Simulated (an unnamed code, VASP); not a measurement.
## Two plane-wave programs on ZrAl3B3N

File INCAR:

```
  PREC = Accurate
  ENCUT = 600
  EDIFF = 1E-6
  ISMEAR = 0
  SIGMA = 0.15
  LREAL = F
  LASPH = T
  NELM = 80
  ALGO = Normal
  ISIF = 3
  LWAVE = F
  LCHARG = F
  GGA = PE
  IBRION = 2
  NSW = 36
  EDIFFG = -0.08
```

File KPOINTS:

```
regular mesh
0
Gamma
  3 3 3
```

POSCAR

```
ZrAl3B3N
1.0
    4.8543223100      0.0000000000      0.0000000000
    0.0000000000      4.8543223100      0.0000000000
    0.0000000000      0.0000000000      4.7474025100
Zr Al B N
1 3 3 1
Direct
    0.0000000000      0.0000000000      0.6718739200
    0.0000000000      0.5000000000      0.0487874900
    0.5000000000      0.0000000000      0.0487874900
    0.5000000000      0.5000000000      0.6207170200
    0.0000000000      0.5000000000      0.5254455800
    0.5000000000      0.0000000000      0.5254455800
    0.0000000000      0.0000000000      0.0587781600
    0.5000000000      0.5000000000      0.9948991200
```

Input for the unnamed code:

```yaml
crystal:
  lattice:
    - [4.85432231, 0.0, 0.0]
    - [0.0, 4.85432231, 0.0]
    - [0.0, 0.0, 4.74740251]
  atoms:
    - { symbol: Zr, position: [0.0, 0.0, 0.67187392] }
    - { symbol: Al, position: [0.0, 0.5, 0.04878749] }
    - { symbol: Al, position: [0.5, 0.0, 0.04878749] }
    - { symbol: Al, position: [0.5, 0.5, 0.62071702] }
    - { symbol: B, position: [0.0, 0.5, 0.52544558] }
    - { symbol: B, position: [0.5, 0.0, 0.52544558] }
    - { symbol: B, position: [0.0, 0.0, 0.05877816] }
    - { symbol: "N", position: [0.5, 0.5, 0.99489912] }
basis:
  ecutwfc: 420
kpoints:
  mp_grid: { grid: [3, 3, 3] }
hamiltonian:
  xc: pbe
scf:
  occupations: { method: gaussian, width: 0.15 }
  lower_state_search: "off"
output:
  forces: true
  stress: true
  eigenvalues: true
relax:
  adjacent_minimum: "off"
  f_tol: 0.08
  max_steps: 16
  cell: { stress_tol: 0.8 }
```

Alike in both runs: task relaxation of cell and atoms; functional PBE; k mesh 3 × 3 × 3; occupations gaussian, width 0.15 eV; no spin polarisation.

|  | VASP | unnamed code |
| --- | --- | --- |
| version | VASP 6.6.1 | unnamed code |
| potentials or method | VASP PAW PBE potentials, release 64 (Zr_sv, Al, B, N) | scalar-relativistic, plane waves, PAW |
| plane-wave cutoff (eV) | 600 | 420 |
| valence electrons in the cell | 35 | 35 |

The unnamed code gave:

| Property | Result |
| --- | --- |
| gap on the k mesh at the Fermi level, each at its own relaxed structure (eV) | none |
| relaxed volume (Å³/atom) | 11.97 |
| relaxed length of the cell vector where the two differ most in proportion (Å) | 4.666 |

**Question.** Which values does VASP return?

**Answer.** gap on the k mesh at the Fermi level, each at its own relaxed structure (eV): none; relaxed volume (Å³/atom): 11.97; relaxed length of the cell vector where the two differ most in proportion (Å): 4.658.

A gap of «none» marks a metal or a gap that the smearing closes.

The k mesh is coarse, so the values compare programs but aren't converged.

How long it took:

|  | unnamed code | VASP |
| --- | --- | --- |
| wall time | 35 s | not given |
| run on | 1 thread | 1 core |
| processor | Intel Xeon at 2.5 GHz (Skylake/Cascade Lake) | Intel Xeon 6975P-C (Granite Rapids) |
| launch command | `dft run input.yaml --threads 1 --pin off --max-ram 2560MiB --backend cpu --events-out ev --progress --plain --runs-dir out` | `mpirun -np 1 vasp_std > vasp.out` |

Each run was timed once on a shared host, so it is rough. The unnamed code's time covers its whole relaxation, of 7 steps. The unnamed code was a development build. These times show the scale of the cost.
